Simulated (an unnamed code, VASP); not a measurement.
**One calculation of CaSi3N2, two programs**

```
CELL_PARAMETERS angstrom
4.16291 0.00000 0.00000
0.00000 4.16291 0.00000
0.00000 0.00000 5.92830
ATOMIC_POSITIONS crystal
Ca 0.00000 0.00000 0.50000
Si 0.50000 0.50000 0.00000
Si 0.00000 0.00000 0.00000
Si 0.50000 0.50000 0.50000
N 0.00000 0.50000 0.26791
N 0.50000 0.00000 0.73209
```

Change from the starting cell: species swapped into the Li3MnAs2 type (P-4m2, No. 115).

Alike in both runs: task relaxation of cell and atoms; functional PBE; k mesh 4 × 4 × 4; occupations gaussian, width 0.1 eV; no spin polarisation.

```csv
,VASP,unnamed code
version,VASP 6.6.1,unnamed code
potentials or method,"VASP PAW PBE potentials, release 64 (Ca_sv, Si, N)","scalar-relativistic, plane waves, PAW"
plane-wave cutoff (eV),600,420
valence electrons in the cell,32,32
```

```tsv
	VASP	unnamed code	unnamed code less VASP
gap on the k mesh at the Fermi level, each at its own relaxed structure (eV)	none	none	-
relaxed volume (Å³/atom)	16.05	15.96	-0.090
relaxed length of the cell vector where the two differ most in proportion (Å)	6.292	6.277	-0.0156
```

A gap of «none» marks a metal or a gap that the smearing closes.

The k mesh is coarse, so the values compare programs but aren't converged.

Wall times: PBE cell relaxation in the unnamed code, 42 s on one thread of Intel Xeon at 2.7 GHz. Each time covers all that its run computed. The hosts were shared with other jobs. The unnamed code was a development build.
